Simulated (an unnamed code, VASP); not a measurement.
AlHF2: VASP beside the unnamed code

```
CELL_PARAMETERS angstrom
3.51222 0.00000 0.00000
-1.75611 3.04167 0.00000
0.00000 0.00000 3.35818
ATOMIC_POSITIONS crystal
Al 0.00000 0.00000 0.00000
H 0.00000 0.00000 0.50000
F 0.33333 0.66667 0.14820
F 0.66667 0.33333 0.85180
```

Change from the starting cell: species swapped into the LiHfSe2 type (P-3m1, No. 164).

Alike in both runs: functional PBE; k mesh 6 × 6 × 6; occupations gaussian, width 0.1 eV; no spin polarisation.

The unnamed code relaxed the structure, and its values are those at the end. VASP's run is a single point on that final structure, the one shown.

|  | VASP | unnamed code |
| --- | --- | --- |
| version | VASP 6.6.1 | unnamed code |
| potentials or method | VASP PAW PBE potentials, release 64 (Al, H, F) | scalar-relativistic, plane waves, PAW |
| plane-wave cutoff (eV) | 600 | 420 |
| valence electrons in the cell | 18 | 18 |

```tsv
	VASP	unnamed code	unnamed code less VASP
gap on the k mesh at the Fermi level (eV)	3.61	3.63	+0.022
least direct gap on the mesh (eV)	3.69	3.72	+0.026
pressure (GPa)	-0.4	0.0	+0.41
```

Cost of the runs:

|  | VASP | unnamed code |
| --- | --- | --- |
| wall time | not given | 1.7 s |
| run on | 1 core | 1 thread |
| processor | Intel Xeon 8259CL | Intel Xeon Platinum 8488C (Sapphire Rapids) |
| launch command | `mpirun -np 1 vasp_std > vasp.out` | `dft run input.yaml --threads 1 --pin off --max-ram 2560MiB --backend cpu --events-out ev --progress --plain --runs-dir out` |

Each run was timed once on a shared host, so it is rough. The unnamed code's time covers its whole relaxation, of 2 steps. The unnamed code was a development build. These times show the scale of the cost.
